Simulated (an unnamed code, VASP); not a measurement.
# Ru: VASP beside the unnamed code

INCAR

```
SYSTEM = Ru
PREC = Accurate ; ENCUT = 520
EDIFF = 1E-6 ; ISMEAR = 0
SIGMA = 0.15 ; LREAL = .False.
LASPH = .True. ; NELM = 60
ALGO = Fast ; ISIF = 2
LWAVE = .False. ; LCHARG = .False.
GGA = CA ; NBANDS = 21
```

KPOINTS

```
Automatic mesh
0
Gamma
  21 21 10
  0 0 0
```

POSCAR

```
Ru
1.0
    2.6205776265      0.0000000000      0.0000000000
   -1.3102888133      2.2694867971      0.0000000000
    0.0000000000      0.0000000000      4.2267610266
Ru
2
Direct
    0.3635604314      0.7271208628      0.2500000000
    0.6364395686      0.2728791372      0.7500000000
```

Input for the unnamed code:

```yaml
crystal:
  lattice:
    - [2.6205776265, 0.0, 0.0]
    - [-1.3102888133, 2.2694867971, 0.0]
    - [0.0, 0.0, 4.2267610266]
  atoms:
    - { symbol: Ru, position: [0.3635604314, 0.7271208628, 0.25] }
    - { symbol: Ru, position: [0.6364395686, 0.2728791372, 0.75] }
basis:
  ecutwfc: 420
kpoints:
  mp_grid: { grid: [21, 21, 10] }
hamiltonian:
  xc: lda
  pseudopotentials: { kind: paw, paw: { folder: soft_1 } }
scf:
  occupations: { method: gaussian, width: 0.15 }
output:
  forces: true
  stress: true
  eigenvalues: true
  write_density: true
  write_potential: true
  elf: true
  volumetric_format: npy
```

Change from the starting cell: mode 5 frozen in at +0.140 Å, equal normal strain along x and y -0.0200.

Alike in both runs: task single point; functional LDA; k mesh 21 × 21 × 10; occupations gaussian, width 0.15 eV; no spin polarisation.

|  | VASP | unnamed code |
| --- | --- | --- |
| version | VASP 6.6.1 | unnamed code |
| potentials or method | VASP PAW LDA potentials, release 64 (Ru_pv) | scalar-relativistic, plane waves, PAW |
| plane-wave cutoff (eV) | 520 | 420 |
| valence electrons in the cell | 28 | 32 |

The unnamed code gave:

| Property | Result |
| --- | --- |
| gap on the k mesh at the Fermi level (eV) | none |
| pressure (GPa) | 20.8 |
| traceless stress, the component that is largest in VASP (GPa) | 6.89 |
| rms of the force components (eV/Å) | 1.164 |

Q: Which values does VASP return?

A: gap on the k mesh at the Fermi level (eV): none; pressure (GPa): 22.1; traceless stress, the component that is largest in VASP (GPa): 6.92; rms of the force components (eV/Å): 1.175.

The unnamed code warns that its potentials were made for another functional, while VASP's fit it. LDA's correlation is that of Perdew and Zunger in VASP and of Perdew and Wang (1992) in the unnamed code. Atom by atom the forces differ by 0.011 eV/Å (rms over components). A gap of «none» marks a metal or a gap that the smearing closes. VASP's potentials hold 28 valence electrons a cell and the unnamed code's 32, so a difference there can come from the potentials and not from the codes.

Cost of the runs:

- unnamed code: 40 s of wall time on 1 thread of an Arm Neoverse N1, started by `dft run input.yaml --threads 1 --pin off --max-ram 2048MiB --backend cpu --events-out ev --progress --plain --runs-dir out`.

Each run was timed once on a host shared with other jobs, which can slow it. A time includes anything else that the run computed. The unnamed code was a development build.
